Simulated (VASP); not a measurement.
MoSeS, 3 atoms in the cell. The cell holds a slab with vacuum, 3 atoms: a = 3.211 Å, b = 3.211 Å, c = 25.980 Å, α = 90.00°, β = 90.00°, γ = 120.00°. 

```yaml
Program: VASP 6.6.1
Task: single point
Functional: PBEsol
Dispersion: D4
Potentials_or_basis: VASP PAW PBE potentials, release 64 (S, Mo_sv, Se)
Cutoff: 400 eV
k_mesh: 12 × 12 × 1
Occupations: gaussian, width 0.04 eV
Spin: no spin polarisation
Dipole_correction: yes
Further_INCAR_settings: ALGO = Normal; EDIFF = 1e-06; NBANDS = 20; NELMDL = -8
```

Potentials or basis: VASP PAW PBE potentials, release 64 (S, Mo_sv, Se).

Run with:

```bash
$ cat potpaw_PBE.64/S/POTCAR potpaw_PBE.64/Mo_sv/POTCAR potpaw_PBE.64/Se/POTCAR > POTCAR
$ mpirun -np 1 vasp_std > vasp.out
```

Hardware: 1 thread of Intel(R) Xeon(R) Processor (Emerald Rapids), on a shared host.

**Question.** How long does it take, and how much memory?

**Answer.** Wall time 76 s on 1 thread of Intel(R) Xeon(R) Processor (Emerald Rapids), on a shared host, peak memory 0.32 GiB. Counts: scf iterations 27, k points 19.
